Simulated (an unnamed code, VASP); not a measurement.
## Hf8O15: VASP beside the unnamed code

```xyz
23
Lattice="-0.8929 5.2125 5.2776 4.2687 0.0000 5.2726 5.1616 5.2125 -0.0050" Properties=species:S:1:pos:R:3 pbc="T T T"
Hf    0.7973    2.3755    3.7420
Hf    5.0467    7.5989    9.0288
Hf    8.2072    4.9956    4.1298
Hf    3.0357    4.9739    4.2036
Hf    3.4747    2.8608    1.5121
Hf    7.7088    8.0431    6.8328
Hf    5.5250    5.4556    6.3730
Hf    0.3421    5.4662    6.3922
O     6.6388    3.8857    5.1148
O     1.5160    3.8626    5.1793
O     2.3433    1.2721    2.7764
O     6.6451    6.4659    8.0420
O     7.0924    6.5554    5.3845
O     1.9114    6.5703    5.4151
O     1.8480    3.9531    2.4824
O     6.1751    9.1824    7.7712
O     0.0972    1.8581    1.7244
O     4.3537    7.0050    6.9818
O     4.6131    4.4492    0.9118
O     4.1418    3.3685    3.5326
O     8.4164    8.5688    8.8206
O     4.8077    5.9714    4.3909
O     3.9578    5.9624    9.6209
```

Alike in both runs: functional PBE; k mesh 1 × 1 × 1; occupations fermi-dirac, width 0.01 eV; no spin polarisation.

The unnamed code relaxed the structure, and its values are those at the end. VASP's run is a single point on that final structure, the one shown.

```csv
,VASP,unnamed code
version,VASP 6.6.1,unnamed code
potentials or method,"VASP PAW PBE potentials, release 64 (Hf_pv, O), cutoff 520 eV",plane-wave PAW DFT
valence electrons in the cell,170,298
```

```csv
,VASP,unnamed code,unnamed code less VASP
rms of the force components (eV/Å),0.040,0.002,-0.0380
```

VASP's potentials hold 170 valence electrons a cell and the unnamed code's 298, so a difference there can come from the potentials and not from the codes.

Neither program's run includes spin-orbit coupling.

Time and hardware:

|  | VASP | unnamed code |
| --- | --- | --- |
| wall time | not given | 6 s |
| run on | 1 core | 2 threads |
| processor | Intel Xeon 6975P-C (Granite Rapids) | AMD EPYC 7R13 (Zen 3) |
| GPUs | none | 1 NVIDIA H100 GPU |
| launch command | `mpirun -np 1 vasp_gam > vasp.out` | not recorded |

Each run was timed once on a shared host, so it is rough. The unnamed code's time covers its whole relaxation, of 7 steps. The unnamed code was a development build.
